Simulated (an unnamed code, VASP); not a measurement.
**MoSeS in VASP and in the unnamed code**

```
S Mo Se
1.0
     3.18132    0.00000    0.00000
    -1.59066    2.75511    0.00000
     0.00000    0.00000   24.91308
S Mo Se
1 1 1
Direct
  0.66667 0.33333 0.55502
  0.33333 0.66667 0.62025
  0.66667 0.33333 0.68796
```

Alike in both runs: task single point; functional LDA; k mesh 12 × 12 × 1; occupations gaussian, width 0.04 eV; no spin polarisation.

|  | VASP | unnamed code |
| --- | --- | --- |
| version | VASP 6.6.1 | unnamed code |
| potentials or method | VASP PAW LDA potentials, release 64 (S, Mo_sv, Se), cutoff 400 eV | scalar-relativistic, plane waves, PAW |
| valence electrons in the cell | 26 | 36 |

|  | VASP | unnamed code | unnamed code less VASP |
| --- | --- | --- | --- |
| gap on the k mesh at the Fermi level (eV) | 1.59 | 1.59 | -0.005 |
| least direct gap on the mesh (eV) | 1.83 | 1.82 | -0.004 |
| rms of the force components (eV/Å) | 0.752 | 0.743 | -0.0085 |

The unnamed code warns that its potentials were made for another functional, while VASP's fit it. LDA's correlation is that of Perdew and Zunger in VASP and of Perdew and Wang (1992) in the unnamed code. Atom by atom the forces differ by 0.035 eV/Å (rms over components). VASP's potentials hold 26 valence electrons a cell and the unnamed code's 36, so a difference there can come from the potentials and not from the codes. The unnamed code's warnings: xc potential rough in thin density.

How long it took:

|  | VASP | unnamed code |
| --- | --- | --- |
| wall time | not given | 1.7 s |
| run on | 1 core | 4 threads |
| processor | Intel Xeon 6975P-C | AMD EPYC 9R45 (Zen 5) |
| launch command | `mpirun -np 1 vasp_std > vasp.out` | `dft run input.yaml --threads 4 --pin off --max-ram 10240MiB --backend cpu --events-out ev --progress --plain --runs-dir out` |

Each run was timed once on a shared host, so it is rough. A run may also have computed things that aren't shown. The unnamed code was a development build. These times show the scale of the cost.
